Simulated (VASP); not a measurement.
Set up this calculation in VASP 6.6.1, as the native input.

* Task: single point
* Functional: PBE
* Potentials or basis: VASP PAW PBE potentials, release 64 (Au, Cu, K_sv)
* Cutoff: 520 eV
* k mesh: 7 × 7 × 7
* Occupations: fermi-dirac, width 0.1 eV
* Spin: no spin polarisation
* Dipole correction: no
* Further INCAR settings: ALGO = Normal; EDIFF = 1e-06; NBANDS = 51

The structure of K3Cu3Au2 lies in POSCAR:

```
K3Cu3Au2
1.0
    2.8448090000      4.9273480000      0.0000000000
   -2.8448090000      4.9273480000      0.0000000000
    0.0000000000     -3.2848990000      6.6080430000
Au Cu K
2 3 3
Direct
    0.7434000000      0.7434000000      0.2302000000
    0.2566000000      0.2566000000      0.7698000000
    0.5000000000      0.5000000000      0.0000000000
    0.0000000000      0.5000000000      0.0000000000
    0.5000000000      0.0000000000      0.0000000000
    0.5000000000      0.5000000000      0.5000000000
    0.0925000000      0.0925000000      0.2775000000
    0.9075000000      0.9075000000      0.7225000000
```

These files were run (other wordings do the same):

INCAR

```
ALGO = Normal
EDIFF = 1E-6
ENCUT = 520
GGA = PE
ISIF = 2
ISMEAR = -1
LASPH = True
LCHARG = True
LELF = True
LREAL = False
LVHAR = True
LWAVE = False
NBANDS = 51
NELM = 60
PREC = Accurate
SIGMA = 0.1
```

KPOINTS

```
k-points
0
Gamma
  7 7 7
```

Potentials or basis: VASP PAW PBE potentials, release 64 (Au, Cu, K_sv).

Command:

```console
$ cat potpaw_PBE.64/Au/POTCAR potpaw_PBE.64/Cu/POTCAR potpaw_PBE.64/K_sv/POTCAR > POTCAR
$ mpirun -np 1 vasp_std > vasp.out
```

It gave:

- Pressure: 14.1 GPa
- Largest force: 6.053 eV/Å
- Band gap on the k mesh: zero (bands 41 and 42 overlap by 1.31 eV)

Caveat: the stress differs along the axes, from 11 to 20 GPa; spin-orbit coupling is left out, which moves the levels of the heavy elements; forces of over 1 eV/Å act on the atoms, so gaps and moduli don't describe the material at rest.

It took 8.5 min on 1 thread of AMD EPYC 7R13 Processor (Zen 3) (shared host), peak memory 0.5 GiB.
